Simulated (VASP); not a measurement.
# C in VASP: notebook, part 2 of 2

VASP 6.6.1. The steps go on from the part before.

### 3 Single point, PBE

This run uses another cell than the first one.

Contents of INCAR:

```
ALGO = Normal
DIPOL = 0.5 0.5 0.500
EDIFF = 1E-6
ENCUT = 520
GGA = PE
GGA_COMPAT = F
IDIPOL = 3
ISIF = 2
ISMEAR = 0
LASPH = T
LCHARG = F
LDIPOL = T
LREAL = F
LWAVE = F
NBANDS = 11
NELM = 120
NELMDL = -8
PREC = Accurate
SIGMA = 0.1
```

Contents of KPOINTS:

```
k-points
0
Gamma
  21 21 1
```

Contents of POSCAR:

```
C
1.0
    2.3470000000      0.0000000000      0.0000000000
   -1.1735000000      2.0325616227      0.0000000000
    0.0000000000      0.0000000000     28.0000000000
C
2
Direct
    0.3333333333      0.6666666667      0.5101964286
    0.6666666667      0.3333333333      0.4898035714
```

Potentials or basis: VASP PAW PBE potentials, release 64 (C).

The run is started by

```console
$ cat potpaw_PBE.64/C/POTCAR > POTCAR
$ mpirun -np 1 vasp_std > vasp.out
```

OUTCAR:

```text
EDIFF = 1E-6
   ENCUT = 520
   GGA = PE
   ISIF = 2
   ISMEAR = 0
   LASPH = T
   LREAL = F
   NELM = 120
   NELMDL = -8
   PREC = Accurate

 ion  position               nearest neighbor table
   1  0.333  0.667  0.510-   2 1.47   2 1.47   2 1.47
   2  0.667  0.333  0.490-   1 1.47   1 1.47   1 1.47

  LATTYP: Found a hexagonal cell.
 ALAT       =     2.3470000000
 C/A-ratio  =    11.9301235620

  Lattice vectors:

 A1 = (   2.3470000000,   0.0000000000,   0.0000000000)
 A2 = (  -1.1735000000,   2.0325616227,   0.0000000000)
[... 528 lines left out ...]
  FORCE on cell =-STRESS in cart. coord.  units (eV):
  Direction    XX          YY          ZZ          XY          YZ          ZX
  --------------------------------------------------------------------------------------
  -------------------------------------------------------------------------------------
  Total        6.4221881      6.4221881     -5.7134908      0.0000000     -0.0000000     -0.0000000
  in kB       77.0333465     77.0333465    -68.5326095      0.0000000     -0.0000000     -0.0000000
  external PRESSURE =      28.5113611 kB  Pullay stress =       0.0000000 kB

 VOLUME and BASIS-vectors are now :
 -----------------------------------------------------------------------------
  energy-cutoff  :      520.00
  volume of cell :      133.57
      direct lattice vectors                 reciprocal lattice vectors
     2.347000000  0.000000000  0.000000000     0.426075841  0.245995002  0.000000000
    -1.173500000  2.032561623  0.000000000     0.000000000  0.491990004  0.000000000
     0.000000000  0.000000000 28.000000000     0.000000000  0.000000000  0.035714286

 POSITION                                       TOTAL-FORCE (eV/Angst)
 -----------------------------------------------------------------------------------
     -0.00000      1.35504     14.28550         0.000000      0.000000     -9.984702
      1.17350      0.67752     13.71450        -0.000000     -0.000000      9.984702
 -----------------------------------------------------------------------------------
    total drift:                                0.000000      0.000000      0.000000

  FREE ENERGIE OF THE ION-ELECTRON SYSTEM (eV)
  ---------------------------------------------------
  free  energy   TOTEN  =       -15.3263034937 eV

  energy  without entropy=      -15.3256351087  energy(sigma->0) =      -15.32596930

 vacuum level on the upper side and lower side of the slab         1.132         1.132
```

Run time: 1.7 min. Hardware: 1 thread of Intel Xeon 8481C, shared host; peak memory 0.26 GiB.

What came out:

```
Free energy            : -15.3263 eV
Largest force          : 9.985 eV/Å
Band gap on the k mesh : zero (bands 4 and 5 overlap by 0.43 eV)
```

Forces in eV/Å, atoms in the order of the input:
```
C    0.000  0.000 -9.985
C    0.000  0.000  9.985
```

### 4 Single point, PBE

This run uses another cell than the first one.

Contents of INCAR:

```
SYSTEM = C
PREC = Accurate
ENCUT = 520
EDIFF = 1E-6
ISMEAR = 0
SIGMA = 0.1
LREAL = .FALSE.
LASPH = .TRUE.
NELM = 120
ALGO = Normal
ISIF = 2
LWAVE = .FALSE.
LCHARG = .FALSE.
LDIPOL = .TRUE.
IDIPOL = 3
DIPOL = 0.5 0.5 0.500
GGA = PE
NBANDS = 11
GGA_COMPAT = .FALSE.
NELMDL = -8
```

Contents of KPOINTS:

```
regular mesh
0
G
  21 21 1
  0 0 0
```

Contents of POSCAR:

```
C
1.0
    2.5370000000      0.0000000000      0.0000000000
   -1.2685000000      2.1971064494      0.0000000000
    0.0000000000      0.0000000000     28.0000000000
C
2
Direct
    0.3333333333      0.6666666667      0.5101964286
    0.6666666667      0.3333333333      0.4898035714
```

The run is started by

```console
$ cat potpaw_PBE.64/C/POTCAR > POTCAR
$ mpirun -np 1 vasp_std > vasp.out
```

Run time: 2.8 min. Hardware: 1 thread of Intel Xeon (Emerald Rapids), shared host; peak memory 0.29 GiB.

Results (log left out):

```yaml
Free_energy: -15.6427 eV
Largest_force: 9.399 eV/Å
Band_gap_on_the_k_mesh: zero (filled and empty bands touch)
```

Forces on the atoms (eV/Å):
```
C    0.000  0.000 -9.399
C    0.000  0.000  9.399
```

Levels at points of the mesh, in eV from the Fermi level:
```tsv
k point	band 2	band 3	band 4	band 5	band 6	band 7
(0.00, 0.00, 0.00)	-6.18	-0.19	-0.19	1.99	4.91	5.10
```

### 5 Single point, PBE

This run uses another cell than the first one.

Contents of INCAR:

```
PREC = Accurate
ENCUT = 520
EDIFF = 1E-6
ISMEAR = 0
SIGMA = 0.1
LREAL = False
LASPH = True
NELM = 120
ALGO = Normal
ISIF = 2
LWAVE = False
LCHARG = True
LDIPOL = True
IDIPOL = 3
DIPOL = 0.5 0.5 0.500
GGA = PE
LELF = True
LVHAR = True
LVACPOTAV = True
NBANDS = 11
GGA_COMPAT = False
NELMDL = -8
```

Contents of KPOINTS:

```
regular mesh
0
Gamma
  21 21 1
```

Contents of POSCAR:

```
C
1.0
    2.4100000000      0.0000000000      0.0000000000
   -1.2050000000      2.0871212231      0.0000000000
    0.0000000000      0.0000000000     28.0000000000
C
2
Direct
    0.3333333333      0.6666666667      0.5076607143
    0.6666666667      0.3333333333      0.4923392857
```

Potentials or basis: VASP PAW PBE potentials, release 64 (C).

The run is started by

```console
$ cat potpaw_PBE.64/C/POTCAR > POTCAR
$ mpirun -np 1 vasp_std > vasp.out
```

OUTCAR:

```text
PREC = Accurate
   ENCUT = 520
   EDIFF = 1E-6
   ISMEAR = 0
   LREAL = False
   LASPH = True
   NELM = 120
   ISIF = 2
   GGA = PE
   NELMDL = -8

 ion  position               nearest neighbor table
   1  0.333  0.667  0.508-   2 1.46   2 1.46   2 1.46
   2  0.667  0.333  0.492-   1 1.46   1 1.46   1 1.46

  LATTYP: Found a hexagonal cell.
 ALAT       =     2.4100000000
 C/A-ratio  =    11.6182572614

  Lattice vectors:

 A1 = (   2.4100000000,   0.0000000000,   0.0000000000)
 A2 = (  -1.2050000000,   2.0871212231,   0.0000000000)
 A3 = (   0.0000000000,   0.0000000000,  28.0000000000)

[... 526 lines left out ...]
  --------------------------------------------------------------------------------------
  -------------------------------------------------------------------------------------
  Total        3.0426560      3.0426560     -3.1859851      0.0000000      0.0000000     -0.0000000
  in kB       34.6131152     34.6131152    -36.2436209      0.0000000      0.0000000     -0.0000000
  external PRESSURE =      10.9942031 kB  Pullay stress =       0.0000000 kB

 VOLUME and BASIS-vectors are now :
 -----------------------------------------------------------------------------
  energy-cutoff  :      520.00
  volume of cell :      140.84
      direct lattice vectors                 reciprocal lattice vectors
     2.410000000  0.000000000  0.000000000     0.414937759  0.239564427  0.000000000
    -1.205000000  2.087121223  0.000000000     0.000000000  0.479128854  0.000000000
     0.000000000  0.000000000 28.000000000     0.000000000  0.000000000  0.035714286

 POSITION                                       TOTAL-FORCE (eV/Angst)
 -----------------------------------------------------------------------------------
     -0.00000      1.39141     14.21450         0.000000     -0.000000     -7.400683
      1.20500      0.69571     13.78550        -0.000000      0.000000      7.400683
 -----------------------------------------------------------------------------------
    total drift:                                0.000000      0.000000     -0.000000

  FREE ENERGIE OF THE ION-ELECTRON SYSTEM (eV)
  ---------------------------------------------------
  free  energy   TOTEN  =       -16.8142884957 eV

  energy  without entropy=      -16.8137767591  energy(sigma->0) =      -16.81403263

 vacuum level on the upper side and lower side of the slab         1.106         1.106
```

Wall time 2.9 min (1 thread of Intel Xeon (Emerald Rapids), shared host); peak memory 0.26 GiB.

What came out:

```yaml
Free_energy: -16.8143 eV
Largest_force: 7.401 eV/Å
Band_gap_on_the_k_mesh: zero (filled and empty bands touch)
```

Forces in eV/Å, atoms in the order of the input:
```
C    0.000  0.000 -7.401
C    0.000  0.000  7.401
```

### 6 Single point, PBE

This run uses another cell than the first one.

Contents of INCAR:

```
  PREC = Accurate
  ENCUT = 520
  EDIFF = 1E-6
  ISMEAR = 0
  SIGMA = 0.1
  LREAL = F
  LASPH = T
  NELM = 120
  ALGO = Normal
  ISIF = 2
  LWAVE = F
  LCHARG = F
  LDIPOL = T
  IDIPOL = 3
  DIPOL = 0.5 0.5 0.500
  GGA = PE
  NBANDS = 11
  GGA_COMPAT = F
  NELMDL = -8
```

Contents of KPOINTS:

```
Automatic mesh
0
Gamma
  21 21 1
```

Contents of POSCAR:

```
C
1.0
    2.6000000000      0.0000000000      0.0000000000
   -1.3000000000      2.2516660498      0.0000000000
    0.0000000000      0.0000000000     28.0000000000
C
2
Direct
    0.3333333333      0.6666666667      0.5101964286
    0.6666666667      0.3333333333      0.4898035714
```

Potentials or basis: VASP PAW PBE potentials, release 64 (C).

The run is started by

```console
$ cat potpaw_PBE.64/C/POTCAR > POTCAR
$ mpirun -np 1 vasp_std > vasp.out
```

Wall time 93 s (1 thread of Intel Xeon 8481C, shared host); peak memory 0.29 GiB.

Results (log left out):

```yaml
Free_energy: -15.4964 eV
Largest_force: 9.006 eV/Å
Band_gap_on_the_k_mesh: zero (filled and empty bands touch)
```

Forces in eV/Å, atoms in the order of the input:
```
C    0.000  0.000 -9.006
C    0.000  0.000  9.006
```

Levels at points of the mesh, in eV from the Fermi level:
```tsv
k point	band 2	band 3	band 4	band 5	band 6	band 7
(0.00, 0.00, 0.00)	-5.79	-0.34	-0.34	2.21	5.11	5.29
```

### 7 The runs side by side

```tsv
cell	gap on the mesh (eV)	largest force (eV/Å)
a = 2.283, b = 2.283, c = 28.000 Å, angles 90.0, 90.0, 120.0°, 2 atoms, atomic positions A	none	7.15
a = 2.347, b = 2.347, c = 28.000 Å, angles 90.0, 90.0, 120.0°, 2 atoms, atomic positions B	none	9.98
a = 2.537, b = 2.537, c = 28.000 Å, angles 90.0, 90.0, 120.0°, 2 atoms, atomic positions B	none	9.40
a = 2.410, b = 2.410, c = 28.000 Å, angles 90.0, 90.0, 120.0°, 2 atoms, atomic positions A	none	7.40
a = 2.600, b = 2.600, c = 28.000 Å, angles 90.0, 90.0, 120.0°, 2 atoms, atomic positions B	none	9.01
```

Alike in all rows: task single point; level PBE; potentials or basis VASP PAW PBE potentials, release 64 (C); no spin polarisation; k mesh 21 × 21 × 1; cutoff (eV) 520; smearing gaussian 0.1 eV.

Absolute energies hang on the potentials; compare differences alone.
